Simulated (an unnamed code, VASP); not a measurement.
## Si7Ge in VASP and in the unnamed code

```
Si Ge
1.0
     5.46797    0.00000    0.00000
     0.00000    5.46797    0.00000
     0.00000    0.00000    5.46797
Si Ge
7 1
Cartesian
  1.3803 1.3803 1.0803
  0.0000 2.7340 2.4340
  2.7340 2.7340 -0.3000
  2.7340 0.0000 2.4340
  4.0877 1.3803 3.7877
  4.0877 4.0877 1.0803
  1.3803 4.0877 3.7877
  0.0000 0.0000 0.0000
```

Change from the starting cell: all Si atoms moved -0.300 Å, as atom 1 along Cartesian [0 0 1].

Alike in both runs: task single point; functional r2SCAN; k mesh 6 × 6 × 6; occupations gaussian, width 0.05 eV; no spin polarisation.

|  | VASP | unnamed code |
| --- | --- | --- |
| version | VASP 6.6.1 | unnamed code |
| potentials or method | VASP PAW PBE potentials, release 64 (Si, Ge_d) | scalar-relativistic, plane waves, PAW |
| plane-wave cutoff (eV) | 520 | 500 |
| valence electrons in the cell | 42 | 42 |

```tsv
	VASP	unnamed code	unnamed code less VASP
gap on the k mesh at the Fermi level (eV)	0.33	0.33	-0.007
least direct gap on the mesh (eV)	0.33	0.33	-0.007
pressure (GPa)	0.7	0.8	+0.19
traceless stress, the component that is largest in VASP (GPa)	3.00	3.01	+0.011
rms of the force components (eV/Å)	0.968	0.967	-0.0014
```

VASP's potentials were made for PBE, not for r2SCAN. Atom by atom the forces differ by 0.006 eV/Å (rms over components). The functional is the same, so the differences come from potentials, cutoffs and numerics.

Cost of the runs:

- unnamed code: 16 s of wall time on 2 threads of a virtual AMD Turin (Zen 5), started by `dft run input.yaml --threads 2 --pin off --max-ram 5120MiB --backend cpu --events-out ev --progress --plain --runs-dir out`.

Each run was timed once on a shared host, so it is rough. A run may also have computed things that aren't shown. The unnamed code was a development build. These times show the scale of the cost.
